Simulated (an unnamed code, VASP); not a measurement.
## SiNi3 in VASP and in the unnamed code

INCAR

```
ALGO     = Fast           # electronic algorithm
EDIFF    = 1E-7           # SCF threshold, eV
ENCUT    = 520            # plane-wave cutoff, eV
GGA      = PS             # functional
ISIF     = 2              # what is computed and relaxed
ISMEAR   = 0              # smearing method
LASPH    = True           # aspherical terms in the spheres
LCHARG   = False          # write CHGCAR
LREAL    = False          # projectors in reciprocal space
LWAVE    = False          # write WAVECAR
NBANDS   = 63             # bands
NELM     = 100            # most SCF steps
PREC     = Accurate       # precision mode
SIGMA    = 0.15           # smearing width, eV
```

Contents of KPOINTS:

```
k-points
0
Gamma
  13 13 5
```

POSCAR

```
SiNi3
1.0
    0.0000000000     -3.4612457362      0.0000000000
    0.0000000000      0.0000000000     -3.4612457362
   16.3837372087      0.0000000000      0.0000000000
Si Ni
3 9
Direct
    0.0000000000      0.0000000000      0.5809573598
    0.0000000000      0.0000000000      0.1584352341
    0.0000000000      0.0000000000      0.3696962969
    0.5000000000      0.5000000000      0.5809573598
    0.5000000000      0.5000000000      0.1584352341
    0.5000000000      0.5000000000      0.3696962969
    0.0000000000      0.5000000000      0.0528047027
    0.0000000000      0.5000000000      0.2640657655
    0.0000000000      0.5000000000      0.4753268284
    0.5000000000      0.0000000000      0.0528047027
    0.5000000000      0.0000000000      0.2640657655
    0.5000000000      0.0000000000      0.4753268284
```

Input for the unnamed code:

```yaml
crystal:
  lattice:
    - [0.0, -3.4612457362, 0.0]
    - [0.0, 0.0, -3.4612457362]
    - [16.3837372087, 0.0, 0.0]
  atoms:
    - { symbol: Si, position: [0.0, 0.0, 0.5809573598] }
    - { symbol: Si, position: [0.0, 0.0, 0.1584352341] }
    - { symbol: Si, position: [0.0, 0.0, 0.3696962969] }
    - { symbol: Ni, position: [0.5, 0.5, 0.5809573598] }
    - { symbol: Ni, position: [0.5, 0.5, 0.1584352341] }
    - { symbol: Ni, position: [0.5, 0.5, 0.3696962969] }
    - { symbol: Ni, position: [0.0, 0.5, 0.0528047027] }
    - { symbol: Ni, position: [0.0, 0.5, 0.2640657655] }
    - { symbol: Ni, position: [0.0, 0.5, 0.4753268284] }
    - { symbol: Ni, position: [0.5, 0.0, 0.0528047027] }
    - { symbol: Ni, position: [0.5, 0.0, 0.2640657655] }
    - { symbol: Ni, position: [0.5, 0.0, 0.4753268284] }
basis:
  ecutwfc: 420
kpoints:
  mp_grid: { grid: [13, 13, 5] }
hamiltonian:
  xc: pbesol
scf:
  occupations: { method: gaussian, width: 0.15 }
output:
  forces: true
  stress: true
  eigenvalues: true
```

Alike in both runs: task single point; functional PBEsol; k mesh 13 × 13 × 5; occupations gaussian, width 0.15 eV; no spin polarisation.

|  | VASP | unnamed code |
| --- | --- | --- |
| version | VASP 6.6.1 | unnamed code |
| potentials or method | VASP PAW PBE potentials, release 64 (Si, Ni) | scalar-relativistic, plane waves, PAW |
| plane-wave cutoff (eV) | 520 | 420 |
| valence electrons in the cell | 102 | 174 |

|  | VASP | unnamed code | unnamed code less VASP |
| --- | --- | --- | --- |
| gap on the k mesh at the Fermi level (eV) | none | none | - |
| rms of the force components (eV/Å) | 0.252 | 0.253 | +0.0012 |

VASP's potentials were made for PBE, not for PBEsol. Atom by atom the forces differ by 0.006 eV/Å (rms over components). A gap of «none» marks a metal or a gap that the smearing closes. VASP's potentials hold 102 valence electrons a cell and the unnamed code's 174, so a difference there can come from the potentials and not from the codes.

Cost of the runs:

- unnamed code: 142 s of wall time on 2 threads of an Arm Neoverse V1, started by `dft run input.yaml --threads 2 --pin off --max-ram 5120MiB --backend cpu --events-out ev --progress --plain --runs-dir out`.

Each time is that of a single run on a host shared with other jobs, which can slow it. A time includes anything else that the run computed. The unnamed code was a development build. These times show the scale of the cost.
